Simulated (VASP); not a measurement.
A run of VASP 6.6.1:

The input INCAR:

```
PREC     = Accurate       # precision mode
ENCUT    = 450            # plane-wave cutoff, eV
EDIFF    = 1E-7           # SCF threshold, eV
ISMEAR   = 0              # smearing method
SIGMA    = 0.05           # smearing width, eV
LREAL    = F              # projectors in reciprocal space
LASPH    = T              # aspherical terms in the spheres
NELM     = 120            # most SCF steps
ALGO     = Normal         # electronic algorithm
ISIF     = 2              # what is computed and relaxed
LWAVE    = F              # write WAVECAR
LCHARG   = F              # write CHGCAR
LDIPOL   = T            
IDIPOL   = 3            
DIPOL    = 0.5 0.5 0.500
GGA      = PS             # functional
IBRION   = 2              # ionic algorithm
NSW      = 90             # ionic steps
EDIFFG   = -0.03          # ionic threshold
GGA_COMPAT= F            
NELMIN   = 4            
NELMDL   = -8
```

File KPOINTS:

```
Automatic mesh
0
Gamma
  9 9 1
```

POSCAR

```
WS4
1.0
    3.1457762207      0.0000000000      0.0000000000
   -1.5728881103      2.7243221217      0.0000000000
    0.0000000000      0.0000000000     47.7730411408
S W
4 1
Selective dynamics
Direct
    0.6666666667      0.3333333333      0.1779246160  F F F
    0.6666666667      0.3333333333      0.4672011572  F F F
    0.6666666667      0.3333333333      0.5327988428  T T T
    0.6666666667      0.3333333333      0.8220753840  T T T
    0.3333333333      0.6666666667      0.5000000000  T T T
```

Potentials or basis: VASP PAW PBE potentials, release 64 (S, W_sv).

Launch:

```bash
$ cat potpaw_PBE.64/S/POTCAR potpaw_PBE.64/W_sv/POTCAR > POTCAR
$ mpirun -np 1 vasp_std > vasp.out
```

Hardware: 1 thread of Oxide Virtual Turin-like Processor (shared host).

How long does it take, and how much memory?

It took 41 min on 1 thread of Oxide Virtual Turin-like Processor (shared host), peak memory 0.54 GiB. Counts: scf iterations 357, k points 12, ion steps 5.
